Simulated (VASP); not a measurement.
# MgO in VASP: notebook

The runs below take MgO through single point, with LDA.

Everything below comes from runs of VASP 6.6.1. Logs are shortened: lines on timing, memory, paths and dates and some standing lists are left out, and cuts for length are marked.

**1. The cell of the first run**

The cell holds a slab with vacuum, 2 atoms: a = 3.333 Å, b = 3.333 Å, c = 28.000 Å, α = 90.00°, β = 90.00°, γ = 120.00°.

**2. Single point, LDA**

INCAR reads:

```
SYSTEM = MgO
PREC = Accurate
ENCUT = 520
EDIFF = 1E-6
ISMEAR = 0
SIGMA = 0.02
LREAL = .FALSE.
LASPH = .TRUE.
NELM = 120
ALGO = Normal
ISIF = 2
LWAVE = .FALSE.
LCHARG = .TRUE.
LDIPOL = .TRUE.
IDIPOL = 3
DIPOL = 0.5 0.5 0.500
LELF = .TRUE.
LVHAR = .TRUE.
LVACPOTAV = .TRUE.
NBANDS = 11
GGA_COMPAT = .FALSE.
NELMDL = -8
```

KPOINTS reads:

```
Automatic mesh
0
G
  9 9 1
  0 0 0
```

POSCAR reads:

```
MgO
1.0
    3.3330000000      0.0000000000      0.0000000000
   -1.6665000000      2.8864626708      0.0000000000
    0.0000000000      0.0000000000     28.0000000000
Mg O
1 1
Direct
    0.3333333333      0.6666666667      0.5000000000
    0.6666666667      0.3333333333      0.5000000000
```

Potentials or basis: VASP PAW LDA potentials, release 64 (Mg, O).

Launch:

```console
$ cat potpaw_LDA.64/Mg/POTCAR potpaw_LDA.64/O/POTCAR > POTCAR
$ mpirun -np 1 vasp_std > vasp.out
```

OUTCAR:

```text
SYSTEM = MgO
   PREC = Accurate
   ENCUT = 520
   EDIFF = 1E-6
   ISMEAR = 0
   LREAL = .FALSE.
   LASPH = .TRUE.
   NELM = 120
   ISIF = 2
   NELMDL = -8

 ion  position               nearest neighbor table
   1  0.333  0.667  0.500-   2 1.92   2 1.92   2 1.92
   2  0.667  0.333  0.500-   1 1.92   1 1.92   1 1.92

  LATTYP: Found a hexagonal cell.
 ALAT       =     3.3330000000
 C/A-ratio  =     8.4008400840

  Lattice vectors:

 A1 = (   3.3330000000,   0.0000000000,   0.0000000000)
 A2 = (  -1.6665000000,   2.8864626708,   0.0000000000)
 A3 = (   0.0000000000,   0.0000000000,  28.0000000000)

Analysis of symmetry for initial positions (statically):
=====================================================================
 Subroutine PRICEL returns:
 Original cell was already a primitive cell.

 Routine SETGRP: Setting up the symmetry group for a
 hexagonal supercell.

 Subroutine GETGRP returns: Found 12 space group operations
 (whereof 12 operations were pure point group operations)
 out of a pool of 24 trial point group operations.

The static configuration has the point symmetry D_3h.

Analysis of symmetry for dynamics (positions and initial velocities):
=====================================================================
 Subroutine PRICEL returns:
 Original cell was already a primitive cell.

 Routine SETGRP: Setting up the symmetry group for a
 hexagonal supercell.

 Subroutine GETGRP returns: Found 12 space group operations
 (whereof 12 operations were pure point group operations)
 out of a pool of 24 trial point group operations.

The dynamic configuration has the point symmetry D_3h.

 Subroutine INISYM returns: Found 12 space group operations
 (whereof 12 operations are pure point group operations),
 and found     1 'primitive' translations

----------------------------------------------------------------------------------------

                                     Primitive cell

  volume of cell :     269.3762

  direct lattice vectors                    reciprocal lattice vectors
     3.333000000  0.000000000  0.000000000     0.300030003  0.173222403  0.000000000
    -1.666500000  2.886462671  0.000000000     0.000000000  0.346444806  0.000000000
     0.000000000  0.000000000 28.000000000     0.000000000  0.000000000  0.035714286

  length of vectors
     3.333000000  3.333000000 28.000000000     0.346444806  0.346444806  0.035714286

  position of ions in fractional coordinates (direct lattice)
     0.333333333  0.666666667  0.500000000
     0.666666667  0.333333333  0.500000000

  ion indices of the primitive-cell ions
   primitive index   ion index
                 1           1
                 2           2

----------------------------------------------------------------------------------------

 KPOINTS: Automatic mesh

Automatic generation of k-mesh.
 Grid dimensions read from file:
 generate k-points for:    9    9    1

 Generating k-lattice:

  Cartesian coordinates                     Fractional coordinates (reciprocal lattice)
     0.033336667  0.019246934  0.000000000     0.111111111  0.000000000  0.000000000
     0.000000000  0.038493867  0.000000000     0.000000000  0.111111111  0.000000000
     0.000000000  0.000000000  0.035714286     0.000000000  0.000000000  1.000000000

  Length of vectors
     0.038493867  0.038493867  0.035714286

  Shift w.r.t. Gamma in fractional coordinates (k-lattice)
     0.000000000  0.000000000  0.000000000

 Subroutine IBZKPT returns following result:
 ===========================================

 Found     12 irreducible k-points:

 Following reciprocal coordinates:
            Coordinates               Weight
  0.000000  0.000000  0.000000      1.000000
  0.111111  0.000000  0.000000      6.000000
  0.222222  0.000000  0.000000      6.000000
  0.333333  0.000000  0.000000      6.000000
  0.444444  0.000000  0.000000      6.000000
  0.111111  0.111111  0.000000      6.000000
  0.222222  0.111111  0.000000     12.000000
  0.333333  0.111111  0.000000     12.000000
  0.444444  0.111111  0.000000      6.000000
  0.222222  0.222222  0.000000      6.000000
  0.333333  0.222222  0.000000     12.000000
  0.333333  0.333333  0.000000      2.000000
   k-points           NKPTS =     12   k-points in BZ     NKDIM =     12   number of bands    NBANDS=     11
   number of dos      NEDOS =    301   number of ions     NIONS =      2
   total plane-waves  NPLWV = 164640
   dimension x,y,z NGX =    28 NGY =   28 NGZ =  210
   dimension x,y,z NGXF=    56 NGYF=   56 NGZF=  420
   ions per type =               1   1
   NGX,Y,Z   is equivalent  to a cutoff of  13.97, 13.97, 12.47 a.u.
   NGXF,Y,Z  is equivalent  to a cutoff of  27.93, 27.93, 24.94 a.u.
 SYSTEM =  MgO
   PREC   = accura    normal or accurate (medium, high low for compatibility)
   ISTART =      0    job   : 0-new  1-cont  2-samecut
   ICHARG =      2    charge: 1-file 2-atom 10-const
   ISPIN  =      1    spin polarized calculation?
   LNONCOLLINEAR =      F non collinear calculations
   LSORBIT =      F    spin-orbit coupling
   LASPH  =      T    aspherical Exc in radial PAW
   ENCUT  =  520.0 eV  38.22 Ry    6.18 a.u.   6.20  6.20 52.06*2*pi/ulx,y,z
   NELM   =    120;   NELMIN=  2; NELMDL= -8     # of ELM steps
   EDIFF  = 0.1E-05   stopping-criterion for ELM
   LREAL  =      F    real-space projection
   EDIFFG = 0.1E-04   stopping-criterion for IOM
   NSW    =      0    number of steps for IOM
   IBRION =     -1    ionic relax: 0-MD 1-quasi-New 2-CG
   NFREE  =      0    steps in history (QN), initial steepest desc. (CG)
   ISIF   =      2    stress and relaxation
   ISYM   =      2    0-nonsym 1-usesym 2-fastsym
   POTIM  = 0.5000    time-step for ionic-motion
   TEBEG  =    0.0;   TEEND  =   0.0 temperature during run
   PSTRESS=    0.0 pullay stress
   NELECT =       8.0000    total number of electrons
   NUPDOWN=      -1.0000    fix difference up-down
   EMIN   =  10.00;   EMAX   =-10.00  energy-range for DOS
   EFERMI =   0.00;   METHOD = LEGACY
   ISMEAR =     0;   SIGMA  =   0.02  broadening in eV -4-tet -1-fermi 0-gaus
   EFERMI_NEDOS =   21; number of points for ismear=-14 and -15
   IALGO  =     38    algorithm
   IMIX   =      4    mixing-type and parameters
     AMIX     =   0.40;   BMIX     =  1.00
     AMIX_MAG =   1.60;   BMIX_MAG =  1.00
  volume/ion in A,a.u.               =     134.69       908.92
  Fermi-wavevector in a.u.,A,eV,Ry     =   0.506973  0.958041  3.496995  0.257022
  Thomas-Fermi vector in A             =   1.518261
   LORBIT       =      0    0 simple, 1 ext, 2 COOP (PROOUT), +10 PAW based schemes
   GGA     = CA    functional components
   LHFCALC =     F    Hartree Fock is set to
   AEXX    =    0.0000 exact exchange contribution
   IVDW    =     0    specifies the selected vdW correction
   LEPSILON=     F    determine dielectric tensor
   LRPA    =     F    only Hartree local field effects (RPA)
 non-spin polarized calculation
 Gauss-broadening in eV      SIGMA  =   0.02
  energy-cutoff  :      520.00
  volume of cell :      269.38
 maximum number of plane-waves:      7305
 NGX is ok and might be reduce to    28
   NGX = 13   NGY = 13   NGZ =105

 dipolmoment           0.000000      0.000000      0.000000 electrons x Angstroem

 number of electron       7.9999998 magnetization

 dipolmoment           0.000000      0.000000     -0.000000 electrons x Angstroem

 Free energy of the ion-electron system (eV)
  ---------------------------------------------------
  ext. energy  EPLUGINS =         0.00000000
  ---------------------------------------------------
  free energy    TOTEN  =       -11.99384579 eV

  energy without entropy =      -11.99384579  energy(sigma->0) =      -11.99384579

 E-fermi :  -5.1882     XC(G=0):  -1.3980

 val. band max:       -5.2955149018   @ k =   0.3333   0.3333   0.0000
 cond. band min:      -2.0016397953   @ k =   0.0000   0.0000   0.0000
 fundamental gap:      3.2938751065
 Fermi energy:        -5.1882245332

 k-point     1 :       0.0000    0.0000    0.0000
  band No.  band energies     occupation
      1     -20.2982      2.00000
      2      -6.2392      2.00000
      3      -5.6713      2.00000
      4      -5.6713      2.00000
      5      -2.0016      0.00000
      6      -0.0494      0.00000
      7       0.5747      0.00000
      8       0.8931      0.00000
      9       0.9405      0.00000
     10       1.7427      0.00000
     11       1.8071      0.00000

 k-point     2 :       0.1111    0.0000    0.0000
  band No.  band energies     occupation
      1     -20.2526      2.00000
      2      -6.1517      2.00000
      3      -5.9979      2.00000
      4      -5.7004      2.00000
      5      -1.6225      0.00000
      6       0.1107      0.00000
      7       0.8011      0.00000
      8       1.1053      0.00000
      9       1.1785      0.00000
     10       1.9416      0.00000
     11       2.0489      0.00000

 k-point     3 :       0.2222    0.0000    0.0000
  band No.  band energies     occupation
      1     -20.1352      2.00000
      2      -6.6619      2.00000
      3      -5.9188      2.00000
      4      -5.7725      2.00000
      5      -0.7293      0.00000
      6       0.5656      0.00000
      7       1.4754      0.00000
      8       1.7434      0.00000
      9       1.8736      0.00000
     10       2.5390      0.00000
     11       2.7506      0.00000
[... 99 lines left out ...]
 k-point    11 :       0.3333    0.2222    0.0000
  band No.  band energies     occupation
      1     -19.8657      2.00000
      2      -7.3333      2.00000
      3      -6.4927      2.00000
      4      -5.3477      2.00000
      5       2.4502      0.00000
      6       2.4801      0.00000
      7       3.7601      0.00000
      8       4.5416      0.00000
      9       4.8046      0.00000
     10       5.0281      0.00000
     11       5.1332      0.00000

 k-point    12 :       0.3333    0.3333    0.0000
  band No.  band energies     occupation
      1     -19.8415      2.00000
      2      -7.0220      2.00000
      3      -6.9511      2.00000
      4      -5.2955      2.00000
      5       3.1087      0.00000
      6       3.4366      0.00000
      7       3.5750      0.00000
      8       4.0094      0.00000
      9       5.1292      0.00000
     10       5.9197      0.00000
     11       6.5282      0.00000

------------------------ aborting loop because EDIFF is reached ----------------------------------------

 vacuum level on the upper side and lower side of the slab       (xc-potential included)        -0.138        -0.138

  FORCE on cell =-STRESS in cart. coord.  units (eV):
  Direction    XX          YY          ZZ          XY          YZ          ZX
  --------------------------------------------------------------------------------------
  -------------------------------------------------------------------------------------
  Total       -1.9874219     -1.9874219     -0.0202126      0.0000000      0.0000000      0.0000000
  in kB      -11.8206504    -11.8206504     -0.1202193      0.0000000      0.0000000      0.0000000
  external PRESSURE =      -7.9205067 kB  Pullay stress =       0.0000000 kB

 VOLUME and BASIS-vectors are now :
 -----------------------------------------------------------------------------
  energy-cutoff  :      520.00
  volume of cell :      269.38
      direct lattice vectors                 reciprocal lattice vectors
     3.333000000  0.000000000  0.000000000     0.300030003  0.173222403  0.000000000
    -1.666500000  2.886462671  0.000000000     0.000000000  0.346444806  0.000000000
     0.000000000  0.000000000 28.000000000     0.000000000  0.000000000  0.035714286

 POSITION                                       TOTAL-FORCE (eV/Angst)
 -----------------------------------------------------------------------------------
     -0.00000      1.92431     14.00000         0.000000     -0.000000      0.000000
      1.66650      0.96215     14.00000        -0.000000      0.000000      0.000000
 -----------------------------------------------------------------------------------
    total drift:                                0.000000     -0.000000      0.000000

  FREE ENERGIE OF THE ION-ELECTRON SYSTEM (eV)
  ---------------------------------------------------
  free  energy   TOTEN  =       -11.9938457890 eV

  energy  without entropy=      -11.9938457890  energy(sigma->0) =      -11.99384579

 vacuum level on the upper side and lower side of the slab         0.590         0.590
```

It took 69 s on 1 thread of Intel Xeon Platinum 8259CL at 2.50GHz (Skylake/Cascade Lake), shared host; peak memory 0.32 GiB.

What came out:

* Free energy: -11.9938 eV
* Band gap on the k mesh: 3.29 eV (least direct gap 3.67 eV)
* Ionisation potential of the upper face: 5.89 eV

**3. Single point, LDA**

This run uses another cell than the first one.

INCAR reads:

```
SYSTEM = MgO
PREC     = Accurate       ! precision mode
ENCUT    = 520            ! plane-wave cutoff, eV
EDIFF    = 1E-6           ! SCF threshold, eV
ISMEAR   = 0              ! smearing method
SIGMA    = 0.02           ! smearing width, eV
LREAL    = .False.        ! projectors in reciprocal space
LASPH    = .True.         ! aspherical terms in the spheres
NELM     = 120            ! most SCF steps
ALGO     = Normal         ! electronic algorithm
ISIF     = 2              ! what is computed and relaxed
LWAVE    = .False.        ! write WAVECAR
LCHARG   = .False.        ! write CHGCAR
LDIPOL   = .True.       
IDIPOL   = 3            
DIPOL    = 0.5 0.5 0.500
GGA      = CA             ! functional
NBANDS   = 11             ! bands
GGA_COMPAT= .False.      
NELMDL   = -8
```

KPOINTS reads:

```
regular mesh
0
Gamma
  9 9 1
  0 0 0
```

POSCAR reads:

```
MgO
1.0
    3.3740000000      0.0000000000      0.0000000000
   -1.6870000000      2.9219697124      0.0000000000
    0.0000000000      0.0000000000     28.0000000000
Mg O
1 1
Direct
    0.3333333333      0.6666666667      0.5000000000
    0.6666666667      0.3333333333      0.5000000000
```

Potentials or basis: VASP PAW LDA potentials, release 64 (Mg, O).

Launch:

```console
$ cat potpaw_LDA.64/Mg/POTCAR potpaw_LDA.64/O/POTCAR > POTCAR
$ mpirun -np 1 vasp_std > vasp.out
```

Run time: 61 s. Hardware: 1 thread of Intel Xeon Platinum 8259CL at 2.50GHz (Skylake/Cascade Lake), shared host; peak memory 0.32 GiB.

The run converged. Its results:

```yaml
Free_energy: -11.9358 eV
Band_gap_on_the_k_mesh: 3.19 eV (least direct gap 3.59 eV)
```

Levels at points of the mesh, in eV from the valence-band top:
```tsv
k point	band 1	band 2	band 3	band 4	band 5	band 6	band 7	band 8
(0.00, 0.00, 0.00)	-14.96	-0.91	-0.40	-0.40	3.19	5.19	5.83	6.15
```
